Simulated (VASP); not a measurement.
Input of a VASP 6.6.1 run:

File INCAR:

```
PREC = Accurate ; ENCUT = 520
EDIFF = 1E-7 ; ISMEAR = -1
SIGMA = 0.02 ; LREAL = False
LASPH = True ; NELM = 100
ALGO = Normal ; ISIF = 2
LWAVE = False ; LCHARG = False
GGA = PE ; NBANDS = 16
```

Contents of KPOINTS:

```
Automatic mesh
0
Gamma
  6 6 6
```

The input POSCAR:

```
MgSe
1.0
    4.4160070514      0.0000000000      0.0000000000
   -2.2080035257      3.8243742898      0.0000000000
    0.0000000000      0.0000000000      5.5983709520
Mg Se
2 2
Direct
    0.3333333333      0.6666666667      0.2500000000
    0.6666666667      0.3333333333      0.7500000000
    0.6666666667      0.3333333333      0.2500000000
    0.3333333333      0.6666666667      0.7500000000
```

Potentials or basis: VASP PAW PBE potentials, release 64 (Mg, Se).

The run is started by

```bash
$ cat potpaw_PBE.64/Mg/POTCAR potpaw_PBE.64/Se/POTCAR > POTCAR
$ mpirun -np 1 vasp_std > vasp.out
```

**Question.** What does it give for the pressure?

**Answer.** 3.5 GPa.

**Question.** What does it give for the band gap on the k mesh?

**Answer.** 2.08 eV, direct.

Stress tensor (GPa, compression positive):
```
4.09 0.00 0.00
0.00 4.09 0.00
0.00 0.00 2.24
```

Caveat: the cell differs from its parent crystal (biaxial xy strain -1.9%). A k mesh can miss the band edges.

The PBE single point behind this (4 atoms in its input) took 30 s (wall time) on one MPI rank of Intel Xeon Platinum 8488C (Sapphire Rapids). The host was shared with other jobs, which can slow a run.
